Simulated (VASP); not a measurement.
Set up this calculation in VASP 6.6.1, as the native input.

```
Task                   : single point
Functional             : r2SCAN
Potentials or basis    : VASP PAW PBE potentials, release 64 (Cr_pv, O)
Cutoff                 : 520 eV
k mesh                 : 12 × 12 × 1
Occupations            : gaussian, width 0.01 eV
Spin                   : no spin polarisation
Dipole correction      : yes
Further INCAR settings : ALGO = Normal; EDIFF = 1e-07; NBANDS = 19
```

The system is CrO2, a slab with vacuum.

```
Cr O
1.0
     2.59922    0.00000    0.00000
    -1.29961    2.25099    0.00000
     0.00000    0.00000   28.81477
Cr O
1 2
Direct
  0.33333 0.66667 0.31234
  0.66667 0.33333 0.35208
  0.66667 0.33333 0.27260
```

One way to write it, as run:

POSCAR

```
CrO2
1.0
    2.5992216588      0.0000000000      0.0000000000
   -1.2996108294      2.2509919866      0.0000000000
    0.0000000000      0.0000000000     28.8147732808
Cr O
1 2
Direct
    0.3333333333      0.6666666667      0.3123397818
    0.6666666667      0.3333333333      0.3520775872
    0.6666666667      0.3333333333      0.2726019764
```

INCAR.step1

```
SYSTEM = CrO2
ALGO = Normal ; DIPOL = 0.5 0.5 0.312
EDIFF = 1E-4 ; ENCUT = 520
GGA = PE ; IDIPOL = 3
ISMEAR = 0 ; LASPH = .True.
LCHARG = .False. ; LDIPOL = .True.
LREAL = .False. ; LWAVE = .True.
NBANDS = 19 ; NELM = 100
PREC = Accurate ; SIGMA = 0.01
```

INCAR.step2

```
SYSTEM = CrO2
ALGO = Normal ; DIPOL = 0.5 0.5 0.312
EDIFF = 1E-7 ; ENCUT = 520
IDIPOL = 3 ; ISIF = 2
ISMEAR = 0 ; ISTART = 1
LASPH = .True. ; LCHARG = .True.
LDIPOL = .True. ; LELF = .True.
LMIXTAU = .True. ; LREAL = .False.
LVACPOTAV = .True. ; LVHAR = .True.
LWAVE = .False. ; METAGGA = R2SCAN
NBANDS = 19 ; NELM = 100
PREC = Accurate ; SIGMA = 0.01
```

KPOINTS

```
k-points
0
Gamma
  12 12 1
  0 0 0
```

Potentials or basis: VASP PAW PBE potentials, release 64 (Cr_pv, O).

Run with:

```sh
$ cat potpaw_PBE.64/Cr_pv/POTCAR potpaw_PBE.64/O/POTCAR > POTCAR
$ cp INCAR.step1 INCAR
$ mpirun -np 1 vasp_std > vasp.out
$ cp INCAR.step2 INCAR
$ mpirun -np 1 vasp_std > vasp.out
```

Results of the run:

The largest force is 0.169 eV/Å and the band gap on the k mesh is 0.43 eV, indirect (least direct gap 1.65 eV). The ionisation potential of the upper face is 7.56 eV.

Caveat: the PAW data sets were made with another functional, which shifts forces and pressure a little.

It took 6.8 min on 1 thread of Intel(R) Xeon(R) Platinum 8375C CPU @ 2.90GHz (Ice Lake), with other jobs on the host, peak memory 0.34 GiB.
